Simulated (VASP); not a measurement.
Input of a VASP 6.6.1 run:

The input INCAR:

```
SYSTEM = C
PREC = Accurate
ENCUT = 600
EDIFF = 1E-6
ISMEAR = 0
SIGMA = 0.01
LREAL = .False.
LASPH = .True.
NELM = 120
ALGO = Normal
ISIF = 2
LWAVE = .False.
LCHARG = .False.
GGA = CA
NBANDS = 16
GGA_COMPAT = .False.
```

KPOINTS

```
regular mesh
0
Gamma
  6 6 2
  0 0 0
```

The input POSCAR:

```
C
1.0
    2.5031953710      0.0000000000      0.0000000000
   -1.2515976855      2.1678307819      0.0000000000
    0.0000000000      0.0000000000      4.1688692747
C
4
Direct
    0.3333333333      0.6666666667      0.0002313176
    0.6666666667      0.3333333333      0.5002313176
    0.3333333333      0.6666666667      0.3747686824
    0.6666666667      0.3333333333      0.8747686824
```

Potentials or basis: VASP PAW LDA potentials, release 64 (C).

Command:

```sh
$ cat potpaw_LDA.64/C/POTCAR > POTCAR
$ mpirun -np 1 vasp_std > vasp.out
```

(1) What does it give for the largest force?

(2) Estimate the pressure.

(3) Predict the band gap on the k mesh.

## Answers

(1) 0.082 eV/Å.

(2) -9.5 GPa.

(3) 3.10 eV (least direct gap 4.94 eV).

Caveat: the k points lie up to 0.75 Å⁻¹ apart.

The LDA single point behind this (4 atoms in its input) took 7 s of wall time on one MPI rank of AMD EPYC 7R43 (Zen 3). The host was shared, so the time is rough.
